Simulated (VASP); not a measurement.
# TaRh3N4 (Pm-3m) in VASP: notebook

TaRh3N4 is run at these levels: PBE; tasks: single point, relaxation of cell and atoms.

All numbers are computed with VASP 6.6.1; they aren't measurements. Logs are shortened: lines on timing, memory, paths and dates and some standing lists are left out, and cuts for length are marked.

## Step 1: The cell of the first run

Symmetry: Pm-3m, No. 221, cubic system. The conventional cell has a = 4.356 Å, b = 4.356 Å, c = 4.356 Å, α = 90.00°, β = 90.00°, γ = 90.00°. Within 2.9 Å of Ta (site symmetry m-3m) lie 6 N at 2.18 Å. Rh (site symmetry 4/mmm) has 6 N at 2.18 Å within 2.9 Å. Within 2.9 Å of N (site symmetry 4/mmm) lie 2 Ta at 2.18 Å and 4 Rh at 2.18 Å. N (site symmetry m-3m) has 6 Rh at 2.18 Å within 2.9 Å.

## Step 2: Single point, PBE, collinear spin, ferromagnetic start

Input file INCAR:

```
  PREC = Accurate
  ENCUT = 520
  EDIFF = 1E-6
  ISMEAR = 0
  SIGMA = 0.15
  LREAL = False
  LASPH = True
  NELM = 150
  ALGO = Normal
  ISIF = 2
  LWAVE = False
  LCHARG = False
  ISPIN = 2
  MAGMOM = 0 1 1 1 0 0 0 0
  LORBIT = 11
  LMAXMIX = 4
  GGA = PE
  NBANDS = 52
```

Input file KPOINTS:

```
Automatic mesh
0
Gamma
  3 3 3
```

Input file POSCAR:

```
TaRh3N4
1.0
    4.3560953909      0.0000000000      0.0000000000
    0.0000000000      4.3560953909      0.0000000000
    0.0000000000      0.0000000000      4.3560953909
Ta Rh N
1 3 4
Direct
    0.0000000000      0.0000000000      0.0000000000
    0.5000000000      0.0000000000      0.5000000000
    0.5000000000      0.5000000000      0.0000000000
    0.0000000000      0.5000000000      0.5000000000
    0.5000000000      0.0000000000      0.0000000000
    0.5000000000      0.5000000000      0.5000000000
    0.0000000000      0.5000000000      0.0000000000
    0.0000000000      0.0000000000      0.5000000000
```

Potentials or basis: VASP PAW PBE potentials, release 64 (Ta_pv, Rh_pv, N).

On the command line:

```sh
> cat potpaw_PBE.64/Ta_pv/POTCAR potpaw_PBE.64/Rh_pv/POTCAR potpaw_PBE.64/N/POTCAR > POTCAR
> mpirun -np 1 vasp_std > vasp.out
```

OUTCAR:

```text
PREC = Accurate
   ENCUT = 520
   EDIFF = 1E-6
   ISMEAR = 0
   LREAL = False
   LASPH = True
   NELM = 150
   ISIF = 2
   ISPIN = 2
   LORBIT = 11
   GGA = PE

 ion  position               nearest neighbor table
   1  0.000  0.000  0.000-   5 2.18   7 2.18   8 2.18   8 2.18   7 2.18   5 2.18   2 3.08   4 3.08
                             2 3.08   3 3.08   4 3.08   3 3.08   4 3.08   2 3.08   3 3.08   4 3.08
   2  0.500  0.000  0.500-   5 2.18   6 2.18   8 2.18   5 2.18   6 2.18   8 2.18   1 3.08   3 3.08
                             1 3.08   3 3.08   4 3.08   3 3.08   3 3.08   1 3.08   4 3.08   4 3.08
   3  0.500  0.500  0.000-   5 2.18   6 2.18   7 2.18   6 2.18   5 2.18   7 2.18   2 3.08   4 3.08
                             1 3.08   1 3.08   2 3.08   2 3.08   2 3.08   1 3.08   4 3.08   4 3.08
   4  0.000  0.500  0.500-   6 2.18   7 2.18   8 2.18   7 2.18   8 2.18   6 2.18   1 3.08   3 3.08
                             1 3.08   1 3.08   2 3.08   2 3.08   1 3.08   2 3.08   3 3.08   3 3.08
   5  0.500  0.000  0.000-   1 2.18   2 2.18   3 2.18   2 2.18   3 2.18   1 2.18
   6  0.500  0.500  0.500-   2 2.18   3 2.18   4 2.18   3 2.18   2 2.18   4 2.18
   7  0.000  0.500  0.000-   1 2.18   3 2.18   4 2.18   4 2.18   1 2.18   3 2.18
   8  0.000  0.000  0.500-   1 2.18   2 2.18   4 2.18   1 2.18   4 2.18   2 2.18

  LATTYP: Found a simple cubic cell.
 ALAT       =     4.3560953909

  Lattice vectors:

 A1 = (   4.3560953909,   0.0000000000,   0.0000000000)
 A2 = (   0.0000000000,   4.3560953909,   0.0000000000)
 A3 = (   0.0000000000,   0.0000000000,   4.3560953909)

Analysis of symmetry for initial positions (statically):
=====================================================================
 Subroutine PRICEL returns:
 Original cell was already a primitive cell.

 Routine SETGRP: Setting up the symmetry group for a
 simple cubic supercell.

 Subroutine GETGRP returns: Found 48 space group operations
 (whereof 48 operations were pure point group operations)
 out of a pool of 48 trial point group operations.

The static configuration has the point symmetry O_h .

Analysis of symmetry for dynamics (positions and initial velocities):
=====================================================================
 Subroutine PRICEL returns:
 Original cell was already a primitive cell.

 Routine SETGRP: Setting up the symmetry group for a
 simple cubic supercell.

 Subroutine GETGRP returns: Found 48 space group operations
 (whereof 48 operations were pure point group operations)
 out of a pool of 48 trial point group operations.

The dynamic configuration has the point symmetry O_h .

Analysis of structural, dynamic, and magnetic symmetry:
=====================================================================
[... 150 lines left out ...]

 E-fermi :  10.2399     XC(G=0): -13.5107

 val. band max:       10.1824776698   @ k =   0.3333   0.3333   0.0000
 cond. band min:      10.3267275699   @ k =   0.3333   0.0000   0.0000
 fundamental gap:      0.1442499001
 Fermi energy:        10.2398991814

 spin component 1

 k-point     1 :       0.0000    0.0000    0.0000
  band No.  band energies     occupation
      1     -36.6252      1.00000
      2     -36.6252      1.00000
      3     -36.6252      1.00000
      4     -36.5874      1.00000
      5     -36.5874      1.00000
      6     -36.5874      1.00000
[... 201 lines left out ...]
     49      16.7052      0.00000
     50      18.0153      0.00000
 Fermi energy:        10.2398991814

 spin component 2

 k-point     1 :       0.0000    0.0000    0.0000
  band No.  band energies     occupation
      1     -36.6253      1.00000
      2     -36.6253      1.00000
      3     -36.6253      1.00000
      4     -36.5875      1.00000
      5     -36.5875      1.00000
      6     -36.5875      1.00000
[... 201 lines left out ...]
     49      16.7052      0.00000
     50      18.0152      0.00000
 [bands above 50 left out]

------------------------ aborting loop because EDIFF is reached ----------------------------------------

  FORCE on cell =-STRESS in cart. coord.  units (eV):
  Direction    XX          YY          ZZ          XY          YZ          ZX
  --------------------------------------------------------------------------------------
  -------------------------------------------------------------------------------------
  Total       -0.0646247     -0.0646247     -0.0646247     -0.0000000      0.0000000     -0.0000000
  in kB       -1.2526128     -1.2526128     -1.2526128     -0.0000000      0.0000000     -0.0000000
  external PRESSURE =      -1.2526128 kB  Pullay stress =       0.0000000 kB

 VOLUME and BASIS-vectors are now :
 -----------------------------------------------------------------------------
  energy-cutoff  :      520.00
  volume of cell :       82.66
      direct lattice vectors                 reciprocal lattice vectors
     4.356095391  0.000000000  0.000000000     0.229563384  0.000000000  0.000000000
     0.000000000  4.356095391  0.000000000     0.000000000  0.229563384  0.000000000
     0.000000000  0.000000000  4.356095391     0.000000000  0.000000000  0.229563384

 POSITION                                       TOTAL-FORCE (eV/Angst)
 -----------------------------------------------------------------------------------
      0.00000      0.00000      0.00000         0.000000      0.000000      0.000000
      2.17805      0.00000      2.17805         0.000000      0.000000      0.000000
      2.17805      2.17805      0.00000         0.000000      0.000000      0.000000
      0.00000      2.17805      2.17805         0.000000      0.000000      0.000000
      2.17805      0.00000      0.00000         0.000000      0.000000      0.000000
      2.17805      2.17805      2.17805         0.000000      0.000000      0.000000
      0.00000      2.17805      0.00000         0.000000      0.000000      0.000000
      0.00000      0.00000      2.17805         0.000000      0.000000      0.000000
 -----------------------------------------------------------------------------------
    total drift:                                0.000000     -0.000000     -0.000000

  FREE ENERGIE OF THE ION-ELECTRON SYSTEM (eV)
  ---------------------------------------------------
  free  energy   TOTEN  =       -64.7498097797 eV

  energy  without entropy=      -64.6983553519  energy(sigma->0) =      -64.72408257

 total charge

# of ion       s       p       d       tot
------------------------------------------
    1        0.307   6.248   2.120   8.675
    2        0.279   6.270   7.191  13.740
    3        0.279   6.270   7.191  13.740
    4        0.279   6.270   7.191  13.740
    5        1.229   2.450   0.000   3.679
    6        1.244   2.359   0.000   3.603
    7        1.229   2.450   0.000   3.679
    8        1.229   2.450   0.000   3.679
--------------------------------------------------
tot          6.075  34.769  23.693  64.537

 magnetization (x)

# of ion       s       p       d       tot
------------------------------------------
    1        0.000   0.000   0.000   0.000
    2        0.000  -0.000  -0.000  -0.000
    3        0.000  -0.000  -0.000  -0.000
    4        0.000  -0.000  -0.000  -0.000
    5       -0.000  -0.000   0.000  -0.000
    6       -0.000  -0.000   0.000  -0.000
    7       -0.000  -0.000   0.000  -0.000
    8       -0.000  -0.000   0.000  -0.000
--------------------------------------------------
tot         -0.000  -0.000  -0.000  -0.001
```

OSZICAR:

```text
N       E                     dE             d eps       ncg     rms          rms(c)
DAV:   1     0.889207203573E+03    0.88921E+03   -0.43168E+04   832   0.161E+03
DAV:   2    -0.217596582969E+02   -0.91097E+03   -0.87049E+03   900   0.509E+02
DAV:   3    -0.737055280362E+02   -0.51946E+02   -0.50306E+02   948   0.123E+02
DAV:   4    -0.746989551685E+02   -0.99343E+00   -0.98723E+00   932   0.171E+01
DAV:   5    -0.747107879017E+02   -0.11833E-01   -0.11826E-01   908   0.184E+00    0.426E+01
DAV:   6    -0.665209133499E+02    0.81899E+01   -0.41268E+01   976   0.408E+01    0.200E+01
DAV:   7    -0.651128577343E+02    0.14081E+01   -0.10940E+01   912   0.227E+01    0.146E+01
DAV:   8    -0.647907702127E+02    0.32209E+00   -0.13592E+00   980   0.692E+00    0.717E+00
DAV:   9    -0.647548735454E+02    0.35897E-01   -0.20962E-01   872   0.249E+00    0.105E+00
DAV:  10    -0.647495942677E+02    0.52793E-02   -0.28423E-02  1008   0.914E-01    0.545E-01
DAV:  11    -0.647496711741E+02   -0.76906E-04   -0.44809E-03   896   0.354E-01    0.261E-01
DAV:  12    -0.647498840346E+02   -0.21286E-03   -0.12401E-03   928   0.179E-01    0.111E-01
DAV:  13    -0.647498063015E+02    0.77733E-04   -0.31191E-04  1008   0.971E-02    0.327E-02
DAV:  14    -0.647498117311E+02   -0.54297E-05   -0.73000E-05   872   0.376E-02    0.187E-02
DAV:  15    -0.647498098240E+02    0.19071E-05   -0.66938E-06   864   0.144E-02    0.663E-03
DAV:  16    -0.647498097797E+02    0.44272E-07   -0.18493E-06   620   0.590E-03
   1 F= -.64749810E+02 E0= -.64724083E+02  d E =-.514544E-01  mag=    -0.0002
```

Run time: 60 s. Hardware: 1 thread of Intel Xeon 8259CL, shared host; peak memory 0.18 GiB.

Results:

```
Free energy                                           : -64.7498 eV
Pressure                                              : -0.1 GPa
Band gap on the k mesh                                : zero (filled and empty bands overlap)
Net moment                                            : 0.00 μB per cell
Valence electrons inside the program's atomic spheres : Ta 8.68; Rh 13.74; N 3.68, 3.60 (each value once)
```

Caveat: the k points lie up to 0.48 Å⁻¹ apart, too coarse for converged energies and pressures of a metal; spin-orbit coupling is left out, which moves the levels of the heavy elements.

(Continued in part 2 of 2.)

The gap in the log of VASP goes by the Fermi energy; the results here count the filled bands.